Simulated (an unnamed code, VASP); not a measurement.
Two plane-wave programs on HfMoSe4

```
Hf Mo Se
1.0
     0.00000    4.23745    4.23745
     4.23745    0.00000    4.23745
     4.23745    4.23745    0.00000
Hf Mo Se
1 1 4
Cartesian
  0.0000 0.0000 0.0000
  2.1187 2.1187 2.1187
  3.1768 3.1768 5.2981
  5.2981 5.2981 5.2981
  5.2981 3.1768 3.1768
  3.1768 5.2981 3.1768
```

Change from the starting cell: species swapped into the YHoCo4 type (F-43m, No. 216).

Alike in both runs: task relaxation of cell and atoms; functional PBE; k mesh 4 × 4 × 4; occupations gaussian, width 0.1 eV; collinear spin.

```csv
,VASP,unnamed code
version,VASP 6.6.1,unnamed code
potentials or method,"VASP PAW PBE potentials, release 64 (Hf_pv, Mo_sv, Se)","scalar-relativistic, plane waves, PAW"
plane-wave cutoff (eV),600,420
valence electrons in the cell,48,104
```

```tsv
	VASP	unnamed code	unnamed code less VASP
gap on the k mesh at the Fermi level, each at its own relaxed structure (eV)	none	none	-
net moment per atom (μB)	0.19	0.19	-0.001
size of the moment on the site where the two differ most (μB)	1.15	1.18	+0.025
relaxed volume (Å³/atom)	19.86	19.84	-0.017
relaxed length of the cell vector where the two differ most in proportion (Å)	5.523	5.521	-0.0016
```

Site moments also hang on the region over which each program counts them. A gap of «none» marks a metal or a gap that the smearing closes. VASP's potentials hold 48 valence electrons a cell and the unnamed code's 104, so a difference there can come from the potentials and not from the codes.

Neither program's run includes spin-orbit coupling. Noted on VASP's run: the volume moved by over 15 %.

Run times:

- unnamed code: 164 s of wall time on 1 thread of an Arm Neoverse V1, started by `dft run input.yaml --threads 1 --pin off --max-ram 2560MiB --backend cpu --events-out ev --progress --plain --runs-dir out`.

Each run was timed once on a shared host, so it is rough. The unnamed code's time covers its whole relaxation, of 6 steps. The unnamed code was a development build.
